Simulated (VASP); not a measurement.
# Mg (I4_1/amd) in VASP: a series of runs, part 2 of 2

VASP 6.6.1.

## Step 5: Single point, PBE (14.92 Å³/atom)

This run uses another cell than the first one, of 14.92 Å³/atom.

The input, INCAR:

```
SYSTEM = Mg
PREC = Accurate
ENCUT = 520
EDIFF = 1E-6
ISMEAR = -1
SIGMA = 0.05
LREAL = .False.
LASPH = .True.
NELM = 80
ALGO = Normal
ISIF = 2
LWAVE = .False.
LCHARG = .True.
GGA = PE
LELF = .True.
LVHAR = .True.
NBANDS = 9
```

The input, KPOINTS:

```
regular mesh
0
Gamma
  16 16 16
  0 0 0
```

The input, POSCAR:

```
Mg
1.0
   -2.4003029345      2.4003029345      1.2951132910
    2.4003029345     -2.4003029345      1.2951132910
    2.4003029345      2.4003029345     -1.2951132910
Mg
2
Direct
   -0.3750000000     -0.1250000000     -0.2500000000
    0.3750000000      0.1250000000      0.2500000000
```

Potentials or basis: VASP PAW PBE potentials, release 64 (Mg).

The run is started by

```console
> cat potpaw_PBE.64/Mg/POTCAR > POTCAR
> mpirun -np 1 vasp_std > vasp.out
```

OUTCAR:

```text
SYSTEM = Mg
   PREC = Accurate
   ENCUT = 520
   EDIFF = 1E-6
   ISMEAR = -1
   LREAL = .False.
   LASPH = .True.
   NELM = 80
   ISIF = 2
   GGA = PE

 ion  position               nearest neighbor table
   1  0.625  0.875  0.750-   2 2.49   2 2.49   2 2.49   2 2.49   2 3.09   2 3.09   2 3.09   2 3.09

   2  0.375  0.125  0.250-   1 2.49   1 2.49   1 2.49   1 2.49   1 3.09   1 3.09   1 3.09   1 3.09

  LATTYP: Found a body centered tetragonal cell.
 ALAT       =     4.8006058690
 C/A-ratio  =     0.5395624329

  Lattice vectors:

 A1 = (  -2.4003029345,   2.4003029345,   1.2951132910)
 A2 = (   2.4003029345,  -2.4003029345,   1.2951132910)
 A3 = (   2.4003029345,   2.4003029345,  -1.2951132910)

Analysis of symmetry for initial positions (statically):
=====================================================================
 Subroutine PRICEL returns:
 Original cell was already a primitive cell.

 Routine SETGRP: Setting up the symmetry group for a
 body centered tetragonal supercell.

 Subroutine GETGRP returns: Found 16 space group operations
 (whereof  4 operations were pure point group operations)
 out of a pool of 16 trial point group operations.

The static configuration has the point symmetry C_2h.
 The point group associated with its full space group is D_4h.

Analysis of symmetry for dynamics (positions and initial velocities):
=====================================================================
 Subroutine PRICEL returns:
 Original cell was already a primitive cell.

 Routine SETGRP: Setting up the symmetry group for a
 body centered tetragonal supercell.

 Subroutine GETGRP returns: Found 16 space group operations
 (whereof  4 operations were pure point group operations)
 out of a pool of 16 trial point group operations.

The dynamic configuration has the point symmetry C_2h.
 The point group associated with its full space group is D_4h.

 Subroutine INISYM returns: Found 16 space group operations
 (whereof  4 operations are pure point group operations),
[... 119 lines left out ...]
  Thomas-Fermi vector in A             =   1.951722
   LORBIT       =      0    0 simple, 1 ext, 2 COOP (PROOUT), +10 PAW based schemes
   GGA     = PE    functional components
   LHFCALC =     F    Hartree Fock is set to
   AEXX    =    0.0000 exact exchange contribution
   IVDW    =     0    specifies the selected vdW correction
   LEPSILON=     F    determine dielectric tensor
   LRPA    =     F    only Hartree local field effects (RPA)
 non-spin polarized calculation
  energy-cutoff  :      520.00
  volume of cell :       29.85
 maximum number of plane-waves:       818
   NGX = 13   NGY = 13   NGZ = 13

 number of electron       4.0000000 magnetization

 Free energy of the ion-electron system (eV)
  ---------------------------------------------------
  ext. energy  EPLUGINS =         0.00000000
  ---------------------------------------------------
  free energy    TOTEN  =        -0.73790003 eV

  energy without entropy =       -0.73294191  energy(sigma->0) =       -0.73542097

 E-fermi :   5.4354     XC(G=0):  -9.9346

 val. band max:        5.4341039501   @ k =  -0.1250   0.1250   0.1250
 cond. band min:       5.4530371694   @ k =   0.5000   0.5000   0.3125
 fundamental gap:      0.0189332194
 Fermi energy:         5.4354429249

 k-point     1 :       0.0000    0.0000    0.0000
  band No.  band energies     occupation
      1      -3.6132      2.00000
      2       7.7590      0.00000
      3       8.1949      0.00000
      4       8.1949      0.00000
      5      10.7396      0.00000
      6      16.8457      0.00000
      7      18.6421      0.00000
      8      21.4029      0.00000
      9      21.4029      0.00000
[... 265 lines left out ...]
 k-point    24 :      -0.0625    0.0625    0.0000
  band No.  band energies     occupation
      1      -3.5617      2.00000
      2       6.8574      0.00000
      3       8.2343      0.00000
      4       8.8038      0.00000
      5      11.1420      0.00000
      6      16.5105      0.00000
      7      18.2563      0.00000
      8      21.6520      0.00000
      9      21.7374      0.00000

 [... further k-points ...]

------------------------ aborting loop because EDIFF is reached ----------------------------------------

  FORCE on cell =-STRESS in cart. coord.  units (eV):
  Direction    XX          YY          ZZ          XY          YZ          ZX
  --------------------------------------------------------------------------------------
  -------------------------------------------------------------------------------------
  Total        7.5082570      7.5082570      7.5090659      0.0000000     -0.0000000      0.0000000
  in kB      403.0415752    403.0415752    403.0849994      0.0000000     -0.0000000      0.0000000
  external PRESSURE =     403.0560499 kB  Pullay stress =       0.0000000 kB

 VOLUME and BASIS-vectors are now :
 -----------------------------------------------------------------------------
  energy-cutoff  :      520.00
  volume of cell :       29.85
      direct lattice vectors                 reciprocal lattice vectors
    -2.400302934  2.400302934  1.295113291     0.000000000  0.208307040  0.386066612
     2.400302934 -2.400302934  1.295113291     0.208307040  0.000000000  0.386066612
     2.400302934  2.400302934 -1.295113291     0.208307040  0.208307040  0.000000000

 POSITION                                       TOTAL-FORCE (eV/Angst)
 -----------------------------------------------------------------------------------
      2.40030      1.20015      0.97133        -0.000000     -0.000000     -0.000000
      0.00000      1.20015      0.32378         0.000000      0.000000      0.000000
 -----------------------------------------------------------------------------------
    total drift:                               -0.000000     -0.000000      0.000000

  FREE ENERGIE OF THE ION-ELECTRON SYSTEM (eV)
  ---------------------------------------------------
  free  energy   TOTEN  =        -0.7379000300 eV

  energy  without entropy=       -0.7329419070  energy(sigma->0) =       -0.73542097
```

stdout:

```text
POSCAR found type information on POSCAR Mg
 POSCAR found :  1 types and       2 ions
 scaLAPACK will be used
 LDA part: xc-table for (Slater+PW92), standard interpolation
 POSCAR, INCAR and KPOINTS ok, starting setup
 FFT: planning ... GRIDC
 FFT: planning ... GRID_SOFT
 FFT: planning ... GRID
 WAVECAR not read
 entering main loop
```

It took 80 s on 1 thread of Intel Xeon Platinum 8488C (Sapphire Rapids), shared host; peak memory 0.22 GiB.

What came out:

| Quantity | Value |
| --- | --- |
| Free energy | -0.7379 eV |
| Pressure | 40.3 GPa |
| Band gap on the k mesh | zero (bands 2 and 3 overlap by 6.65 eV) |

Levels at points of the mesh, in eV from the Fermi level:
| k point | band 1 | band 2 | band 3 | band 4 | band 5 | band 6 | band 7 |
| --- | --- | --- | --- | --- | --- | --- | --- |
| (0.00, 0.00, 0.00) | -9.05 | 2.32 | 2.76 | 2.76 | 5.30 | 11.41 | 13.21 |
| (0.50, 0.00, 0.00) | -2.54 | -1.70 | 2.86 | 3.45 | 3.79 | 5.55 | 9.55 |
| (0.50, 0.50, 0.00) | -5.84 | -5.84 | 5.30 | 5.30 | 6.86 | 6.86 | 13.68 |
| (0.50, 0.50, 0.50) | -3.21 | -3.21 | -2.20 | -2.20 | 11.25 | 11.25 | 18.74 |

Caveat: the cell stands under pressure.

## Step 6: Overview

```csv
cell,gap on the mesh (eV),pressure (GPa)
"a = 3.277 Å, angles 97.5, 97.5, 137.6°, 2 atoms",none,109.3
"a = 3.452 Å, angles 97.4, 97.4, 137.9°, 2 atoms",none,67.9
"a = 3.633 Å, angles 97.3, 97.3, 138.2°, 2 atoms",none,40.3
```

Alike in all rows: task single point; level PBE; potentials or basis VASP PAW PBE potentials, release 64 (Mg); no spin polarisation; k mesh 16 × 16 × 16; cutoff (eV) 520; smearing fermi-dirac 0.05 eV.

Caveats: the cell stands under pressure.

Total energies depend on the potentials used, so only differences within one code and one set of settings carry meaning.

The gap in the log of VASP goes by the Fermi energy; the results here count the filled bands.